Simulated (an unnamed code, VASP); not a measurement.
**Sn2F in VASP and in the unnamed code**

```xyz
6
Lattice="6.2500 0.0000 0.0000 0.0000 7.8526 0.0000 0.0000 0.0000 2.9288" Properties=species:S:1:pos:R:3 pbc="T T T"
Sn    2.9183    6.1647    1.4644
Sn    6.0433    5.6142    0.0000
Sn    3.3318    1.6879    1.4644
Sn    0.2067    2.2384    0.0000
F     3.1250    3.9263    1.4644
F     0.0000    0.0000    0.0000
```

Alike in both runs: functional PBE; k mesh 4 × 4 × 4; occupations gaussian, width 0.1 eV; no spin polarisation.

The unnamed code relaxed the structure, and its values are those at the end. VASP's run is a single point on that final structure, the one shown.

```csv
,VASP,unnamed code
version,VASP 6.6.1,unnamed code
potentials or method,"VASP PAW PBE potentials, release 64 (Sn_d, F)","scalar-relativistic, plane waves, PAW"
plane-wave cutoff (eV),520,420
valence electrons in the cell,70,70
```

```tsv
	VASP	unnamed code	unnamed code less VASP
gap on the k mesh at the Fermi level (eV)	none	none	-
pressure (GPa)	-0.1	0.0	+0.06
rms of the force components (eV/Å)	0.013	0.003	-0.0102
```

A gap of «none» marks a metal or a gap that the smearing closes. The functional is the same, so the differences come from potentials, cutoffs and numerics.

The k mesh is coarse, so the values compare programs but aren't converged.

Run times:

|  | VASP | unnamed code |
| --- | --- | --- |
| wall time | not given | 131 s |
| run on | 1 core | 1 thread |
| processor | AMD EPYC 9R45 (Zen 5) | Intel Xeon 6975P-C (Granite Rapids) |
| launch command | `mpirun -np 1 vasp_std > vasp.out` | `dft run input.yaml --threads 1 --pin off --max-ram 2560MiB --backend cpu --events-out ev --progress --plain --runs-dir out` |

Each time is that of a single run on a host shared with other jobs, which can slow it. The unnamed code's time covers its whole relaxation, of 24 steps. The unnamed code was a development build.
